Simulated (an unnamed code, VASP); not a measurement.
Two plane-wave programs on Zn3GeO

```xyz
5
Lattice="4.2301 0.0000 0.0000 0.0000 4.2301 0.0000 0.0000 0.0000 4.2301" Properties=species:S:1:pos:R:3 pbc="T T T"
Zn    2.1151    2.1151    0.0000
Zn    2.1151    0.0000    2.1151
Zn    0.0000    2.1151    2.1151
Ge    0.0000    0.0000    0.0000
O     2.1151    2.1151    2.1151
```

Change from the starting cell: species swapped into the Sm3AlN type (Pm-3m, No. 221).

Alike in both runs: functional PBE; k mesh 10 × 10 × 10; occupations gaussian, width 0.1 eV; no spin polarisation.

The unnamed code relaxed the structure, and its values are those at the end. VASP's run is a single point on that final structure, the one shown.

|  | VASP | unnamed code |
| --- | --- | --- |
| version | VASP 6.6.1 | unnamed code |
| potentials or method | VASP PAW PBE potentials, release 64 (Zn, Ge_d, O) | scalar-relativistic, plane waves, PAW |
| plane-wave cutoff (eV) | 520 | 420 |
| valence electrons in the cell | 56 | 56 |

```tsv
	VASP	unnamed code	unnamed code less VASP
gap on the k mesh at the Fermi level (eV)	none	none	-
pressure (GPa)	0.3	0.0	-0.39
```

A gap of «none» marks a metal or a gap that the smearing closes.

How long it took:

- unnamed code: 96 s of wall time on 1 thread of an Arm Neoverse N1, started by `dft run input.yaml --threads 1 --pin off --max-ram 2560MiB --backend cpu --events-out ev --progress --plain --runs-dir out`.

Each time is that of a single run on a host shared with other jobs, which can slow it. The unnamed code's time covers its whole relaxation, of 5 steps. The unnamed code was a development build. These times show the scale of the cost.
